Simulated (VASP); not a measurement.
# PbO2 (P4_2/mnm) in VASP: a series of runs

Runs on PbO2. Level: LDA. Tasks: relaxation of shape and atoms at fixed volume.

All numbers are computed with VASP 6.6.1; they aren't measurements. Logs are shortened: lines on timing, memory, paths and dates and some standing lists are left out, and cuts for length are marked.

## Step 1: The cell of the first run

It takes space group P4_2/mnm (No. 136, tetragonal). Conventional cell: a = 4.905 Å, b = 4.905 Å, c = 3.366 Å, α = 90.00°, β = 90.00°, γ = 90.00°. Pb (site symmetry mmm) has 6 O at 2.13 to 2.15 Å within 2.8 Å. Within 2.8 Å of O (site symmetry m2m) lie 3 Pb at 2.13 to 2.15 Å and 1 O at 2.67 Å.

## Step 2: Relaxation of shape and atoms at fixed volume, LDA (13.49 Å³/atom)

INCAR

```
  PREC = Accurate
  ENCUT = 600
  EDIFF = 1E-6
  ISMEAR = 0
  SIGMA = 0.05
  LREAL = F
  LASPH = T
  NELM = 80
  ALGO = Normal
  ISIF = 4
  LWAVE = F
  LCHARG = F
  GGA = CA
  IBRION = 2
  NSW = 60
  EDIFFG = -0.01
```

KPOINTS

```
Automatic mesh
0
Gamma
  6 6 8
```

POSCAR

```
PbO2
1.0
    4.9049058530      0.0000000000      0.0000000000
    0.0000000000      4.9049058530      0.0000000000
    0.0000000000      0.0000000000      3.3655406912
Pb O
2 4
Direct
    0.0000000000      0.0000000000      0.0000000000
    0.5000000000      0.5000000000      0.5000000000
    0.3075286930      0.3075286930      0.0000000000
    0.8075286930      0.1924713070      0.5000000000
    0.1924713070      0.8075286930      0.5000000000
    0.6924713070      0.6924713070      0.0000000000
```

Potentials or basis: VASP PAW LDA potentials, release 64 (Pb_d, O).

Launch:

```
$ cat potpaw_LDA.64/Pb_d/POTCAR potpaw_LDA.64/O/POTCAR > POTCAR
$ mpirun -np 1 vasp_std > vasp.out
```

OUTCAR:

```text
PREC = Accurate
   ENCUT = 600
   EDIFF = 1E-6
   ISMEAR = 0
   LREAL = F
   LASPH = T
   NELM = 80
   ISIF = 4
   GGA = CA
   IBRION = 2
   NSW = 60
   EDIFFG = -0.01

 ion  position               nearest neighbor table
   1  0.000  0.000  0.000-   3 2.13   6 2.13   5 2.15   4 2.15   4 2.15   5 2.15   2 3.85   2 3.85
                             2 3.85   2 3.85   2 3.85   2 3.85   2 3.85   2 3.85
   2  0.500  0.500  0.500-   4 2.13   5 2.13   3 2.15   6 2.15   3 2.15   6 2.15   1 3.85   1 3.85
                             1 3.85   1 3.85   1 3.85   1 3.85   1 3.85   1 3.85
   3  0.308  0.308  0.000-   1 2.13   2 2.15   2 2.15
   4  0.808  0.192  0.500-   2 2.13   1 2.15   1 2.15
   5  0.192  0.808  0.500-   2 2.13   1 2.15   1 2.15
   6  0.692  0.692  0.000-   1 2.13   2 2.15   2 2.15

  LATTYP: Found a simple tetragonal cell.
 ALAT       =     4.9049058530
 C/A-ratio  =     0.6861580614

  Lattice vectors:

 A1 = (   4.9049058530,   0.0000000000,   0.0000000000)
 A2 = (   0.0000000000,   4.9049058530,   0.0000000000)
 A3 = (   0.0000000000,   0.0000000000,   3.3655406912)

Analysis of symmetry for initial positions (statically):
=====================================================================
 Subroutine PRICEL returns:
 Original cell was already a primitive cell.

 Routine SETGRP: Setting up the symmetry group for a
 simple tetragonal supercell.

 Subroutine GETGRP returns: Found 16 space group operations
 (whereof  8 operations were pure point group operations)
 out of a pool of 16 trial point group operations.

The static configuration has the point symmetry D_2h.
 The point group associated with its full space group is D_4h.

Analysis of symmetry for dynamics (positions and initial velocities):
=====================================================================
 Subroutine PRICEL returns:
 Original cell was already a primitive cell.

 Routine SETGRP: Setting up the symmetry group for a
 simple tetragonal supercell.

 Subroutine GETGRP returns: Found 16 space group operations
 (whereof  8 operations were pure point group operations)
 out of a pool of 16 trial point group operations.

The dynamic configuration has the point symmetry D_2h.
 The point group associated with its full space group is D_4h.

 Subroutine INISYM returns: Found 16 space group operations
 (whereof  8 operations are pure point group operations),
 and found     1 'primitive' translations

----------------------------------------------------------------------------------------

                                     Primitive cell

  volume of cell :      80.9685

  direct lattice vectors                    reciprocal lattice vectors
     4.904905853  0.000000000  0.000000000     0.203877512  0.000000000  0.000000000
     0.000000000  4.904905853  0.000000000     0.000000000  0.203877512  0.000000000
     0.000000000  0.000000000  3.365540691     0.000000000  0.000000000  0.297129077

  length of vectors
     4.904905853  4.904905853  3.365540691     0.203877512  0.203877512  0.297129077

  position of ions in fractional coordinates (direct lattice)
     0.000000000  0.000000000  0.000000000
     0.500000000  0.500000000  0.500000000
     0.307528693  0.307528693  0.000000000
     0.807528693  0.192471307  0.500000000
     0.192471307  0.807528693  0.500000000
     0.692471307  0.692471307  0.000000000

  ion indices of the primitive-cell ions
   primitive index   ion index
                 1           1
                 2           2
                 3           3
                 4           4
                 5           5
                 6           6

----------------------------------------------------------------------------------------

 KPOINTS: Automatic mesh

Automatic generation of k-mesh.
 Grid dimensions read from file:
 generate k-points for:    6    6    8

 Generating k-lattice:

  Cartesian coordinates                     Fractional coordinates (reciprocal lattice)
     0.033979585  0.000000000  0.000000000     0.166666667  0.000000000  0.000000000
     0.000000000  0.033979585  0.000000000     0.000000000  0.166666667  0.000000000
     0.000000000  0.000000000  0.037141135     0.000000000  0.000000000  0.125000000

  Length of vectors
     0.033979585  0.033979585  0.037141135

  Shift w.r.t. Gamma in fractional coordinates (k-lattice)
     0.000000000  0.000000000  0.000000000

 Subroutine IBZKPT returns following result:
 ===========================================

 Found     50 irreducible k-points:

 Following reciprocal coordinates:
            Coordinates               Weight
  0.000000  0.000000  0.000000      1.000000
  0.166667  0.000000  0.000000      4.000000
  0.333333  0.000000  0.000000      4.000000
  0.500000  0.000000  0.000000      2.000000
  0.166667  0.166667  0.000000      4.000000
  0.333333  0.166667  0.000000      8.000000
[... 16 lines left out ...]
  0.333333  0.000000  0.250000      8.000000
  0.500000  0.000000  0.250000      4.000000
 [... further k-points ...]
   k-points           NKPTS =     50   k-points in BZ     NKDIM =     50   number of bands    NBANDS=     31
   number of dos      NEDOS =    301   number of ions     NIONS =      6
   total plane-waves  NPLWV =  44800
   dimension x,y,z NGX =    40 NGY =   40 NGZ =   28
   dimension x,y,z NGXF=    80 NGYF=   80 NGZF=   56
   ions per type =               2   4
   NGX,Y,Z   is equivalent  to a cutoff of  13.56, 13.56, 13.83 a.u.
   NGXF,Y,Z  is equivalent  to a cutoff of  27.12, 27.12, 27.66 a.u.
 SYSTEM =  unknown system
   PREC   = accura    normal or accurate (medium, high low for compatibility)
   ISTART =      0    job   : 0-new  1-cont  2-samecut
   ICHARG =      2    charge: 1-file 2-atom 10-const
   ISPIN  =      1    spin polarized calculation?
   LNONCOLLINEAR =      F non collinear calculations
   LSORBIT =      F    spin-orbit coupling
   LASPH  =      T    aspherical Exc in radial PAW
   ENCUT  =  600.0 eV  44.10 Ry    6.64 a.u.   9.80  9.80  6.72*2*pi/ulx,y,z
   NELM   =     80;   NELMIN=  2; NELMDL= -5     # of ELM steps
   EDIFF  = 0.1E-05   stopping-criterion for ELM
   LREAL  =      F    real-space projection
   EDIFFG = -.1E-01   stopping-criterion for IOM
   NSW    =     60    number of steps for IOM
   IBRION =      2    ionic relax: 0-MD 1-quasi-New 2-CG
   NFREE  =      1    steps in history (QN), initial steepest desc. (CG)
   ISIF   =      4    stress and relaxation
   ISYM   =      2    0-nonsym 1-usesym 2-fastsym
   POTIM  = 0.5000    time-step for ionic-motion
   TEBEG  =    0.0;   TEEND  =   0.0 temperature during run
   PSTRESS=    0.0 pullay stress
   NELECT =      52.0000    total number of electrons
   NUPDOWN=      -1.0000    fix difference up-down
   EMIN   =  10.00;   EMAX   =-10.00  energy-range for DOS
   EFERMI =   0.00;   METHOD = LEGACY
   ISMEAR =     0;   SIGMA  =   0.05  broadening in eV -4-tet -1-fermi 0-gaus
   EFERMI_NEDOS =   21; number of points for ismear=-14 and -15
   IALGO  =     38    algorithm
   IMIX   =      4    mixing-type and parameters
     AMIX     =   0.40;   BMIX     =  1.00
     AMIX_MAG =   1.60;   BMIX_MAG =  1.00
  volume/ion in A,a.u.               =      13.49        91.07
  Fermi-wavevector in a.u.,A,eV,Ry     =   1.412442  2.669128 27.143510  1.994992
  Thomas-Fermi vector in A             =   2.534190
   LORBIT       =      0    0 simple, 1 ext, 2 COOP (PROOUT), +10 PAW based schemes
   GGA     = CA    functional components
   LHFCALC =     F    Hartree Fock is set to
   AEXX    =    0.0000 exact exchange contribution
   IVDW    =     0    specifies the selected vdW correction
   LEPSILON=     F    determine dielectric tensor
   LRPA    =     F    only Hartree local field effects (RPA)
 conjugate gradient relaxation of ions
 non-spin polarized calculation
 Gauss-broadening in eV      SIGMA  =   0.05
  energy-cutoff  :      600.00
  volume of cell :       80.97
 maximum number of plane-waves:      2732
 NGX is ok and might be reduce to    40

--------------------------------------- Ionic step        1  -------------------------------------------

 number of electron      52.0000012 magnetization

 Free energy of the ion-electron system (eV)
  ---------------------------------------------------
  ext. energy  EPLUGINS =         0.00000000
  ---------------------------------------------------
  free energy    TOTEN  =       -36.63604080 eV

  energy without entropy =      -36.63593910  energy(sigma->0) =      -36.63598995

------------------------ aborting loop because EDIFF is reached ----------------------------------------

  FORCE on cell =-STRESS in cart. coord.  units (eV):
  Direction    XX          YY          ZZ          XY          YZ          ZX
  --------------------------------------------------------------------------------------
  -------------------------------------------------------------------------------------
  Total        1.6251241      1.6251241      2.3208873      0.0000000      0.0000000      0.0000000
  in kB       32.1573993     32.1573993     45.9249229      0.0000000      0.0000000      0.0000000
  external PRESSURE =      36.7465738 kB  Pullay stress =       0.0000000 kB
[... 185 lines left out ...]
  energy  without entropy=      -36.6386634733  energy(sigma->0) =      -36.63871478

--------------------------------------- Ionic step        6  -------------------------------------------

 number of electron      52.0000008 magnetization

 Free energy of the ion-electron system (eV)
  ---------------------------------------------------
  ext. energy  EPLUGINS =         0.00000000
  ---------------------------------------------------
  free energy    TOTEN  =       -36.63881630 eV

  energy without entropy =      -36.63871323  energy(sigma->0) =      -36.63876476

 E-fermi :   4.4904     XC(G=0): -11.4164

 val. band max:        4.4216708802   @ k =   0.0000   0.0000   0.1250
 cond. band min:       4.5358339368   @ k =   0.0000   0.0000   0.0000
 fundamental gap:      0.1141630566
 Fermi energy:         4.4903841438

 k-point     1 :       0.0000    0.0000    0.0000
  band No.  band energies     occupation
      1     -13.9067      2.00000
      2     -13.7547      2.00000
      3     -11.8620      2.00000
      4     -11.8620      2.00000
      5     -11.1131      2.00000
      6     -10.8527      2.00000
[... 805 lines left out ...]
     30      12.2524      0.00000
     31      13.4159      0.00000

 [... further k-points ...]

------------------------ aborting loop because EDIFF is reached ----------------------------------------

  FORCE on cell =-STRESS in cart. coord.  units (eV):
  Direction    XX          YY          ZZ          XY          YZ          ZX
  --------------------------------------------------------------------------------------
  -------------------------------------------------------------------------------------
  Total        1.6472967      1.6472967      1.6432538      0.0000000      0.0000000      0.0000000
  in kB       32.5961433     32.5961433     32.5161430      0.0000000      0.0000000      0.0000000
  external PRESSURE =      32.5694765 kB  Pullay stress =       0.0000000 kB
[... 21 lines left out ...]
  FREE ENERGIE OF THE ION-ELECTRON SYSTEM (eV)
  ---------------------------------------------------
  free  energy   TOTEN  =       -36.6388162972 eV

  energy  without entropy=      -36.6387132270  energy(sigma->0) =      -36.63876476

 reached required accuracy - stopping structural energy minimisation
```

Wall time 2.8 min (1 thread of Intel Xeon 6975P-C (Granite Rapids), shared host); peak memory 0.25 GiB.

Results:

| Item | Value |
| --- | --- |
| Free energy | -36.6388 eV |
| Energy gained by relaxing | 0.5 meV/atom |
| Ionic steps | 6 |
| Pressure after relaxing | 3.3 GPa |
| Band gap on the k mesh | 0.11 eV (least direct gap 0.27 eV) |

The path:
```tsv
step	energy change (eV)	largest force (eV/Å)	pressure (GPa)	volume (Å³)
1	0.0000	0.0773	3.67	80.97
2	-0.0023	0.0058	3.40	80.97
3	-0.0025	0.0319	3.32	80.97
4	-0.0025	0.0339	3.32	80.97
5	-0.0027	0.0150	3.28	80.97
6	-0.0028	0.0003	3.26	80.97
```

Final structure:
```
Pb O
1.0
     4.88795    0.00000    0.00000
     0.00000    4.88795    0.00000
     0.00000    0.00000    3.38893
Pb O
2 4
Direct
  0.00000 0.00000 0.00000
  0.50000 0.50000 0.50000
  0.30716 0.30716 0.00000
  0.80716 0.19284 0.50000
  0.19284 0.80716 0.50000
  0.69284 0.69284 0.00000
```

Levels at points of the mesh, in eV from the valence-band top:
| k point | band 23 | band 24 | band 25 | band 26 | band 27 | band 28 | band 29 | band 30 |
| --- | --- | --- | --- | --- | --- | --- | --- | --- |
| (0.00, 0.00, 0.00) | -0.61 | -0.57 | -0.56 | -0.56 | 0.11 | 4.51 | 5.81 | 5.81 |
| (0.50, 0.00, 0.00) | -0.62 | -0.62 | -0.37 | -0.37 | 2.79 | 2.79 | 6.42 | 6.42 |
| (0.50, 0.50, 0.00) | -0.63 | -0.63 | -0.46 | -0.46 | 3.17 | 3.17 | 6.83 | 6.83 |
| (0.00, 0.00, 0.50) | -1.21 | -1.21 | -0.81 | -0.81 | 4.10 | 4.10 | 9.03 | 9.03 |
| (0.50, 0.00, 0.50) | -0.83 | -0.83 | -0.09 | -0.09 | 4.45 | 4.45 | 7.54 | 7.54 |
| (0.50, 0.50, 0.50) | -0.69 | -0.69 | -0.52 | -0.52 | 3.11 | 3.11 | 8.32 | 8.32 |

Caveat: spin-orbit coupling is left out, which moves the levels of the heavy elements. A k mesh can miss the band edges.

[end of part 1 of 2]
